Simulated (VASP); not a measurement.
Write the native input for VASP 6.6.1 that does the following.

```
Task                   : single point
Functional             : PBE
Dispersion             : D3(BJ)
Potentials or basis    : VASP PAW PBE potentials, release 64 (Zr_sv, S)
Cutoff                 : 400 eV
k mesh                 : 9 × 9 × 1
Occupations            : gaussian, width 0.02 eV
Spin                   : no spin polarisation
Dipole correction      : yes
Further INCAR settings : ALGO = Normal; EDIFF = 1e-06; NBANDS = 19; NELMDL = -8
```

The structure of ZrS2 lies in POSCAR:

```
ZrS2
1.0
    3.6490000000      0.0000000000      0.0000000000
   -1.8245000000      3.1601266984      0.0000000000
    0.0000000000      0.0000000000     32.0000000000
Zr S
1 2
Direct
    0.0000000000      0.0000000000      0.5000000000
    0.3333333333      0.6666666667      0.5426250000
    0.6666666667      0.3333333333      0.4573750000
```

These files were run (other wordings do the same):

INCAR

```
SYSTEM = ZrS2
PREC = Accurate
ENCUT = 400
EDIFF = 1E-6
ISMEAR = 0
SIGMA = 0.02
LREAL = .False.
LASPH = .True.
NELM = 120
ALGO = Normal
ISIF = 2
LWAVE = .False.
LCHARG = .False.
LDIPOL = .True.
IDIPOL = 3
DIPOL = 0.5 0.5 0.500
GGA = PE
IVDW = 12
NBANDS = 19
GGA_COMPAT = .False.
NELMDL = -8
```

KPOINTS

```
regular mesh
0
Gamma
  9 9 1
  0 0 0
```

Potentials or basis: VASP PAW PBE potentials, release 64 (Zr_sv, S).

Run with:

```bash
$ cat potpaw_PBE.64/Zr_sv/POTCAR potpaw_PBE.64/S/POTCAR > POTCAR
$ mpirun -np 1 vasp_std > vasp.out
```

It gave:

The largest force is 1.131 eV/Å, the band gap on the k mesh is 1.42 eV (least direct gap 1.70 eV) and the dispersion energy per atom is -0.250 eV.

Run time: 3 min on 1 thread of Intel Xeon 8481C, on a shared host, peak memory 0.36 GiB.
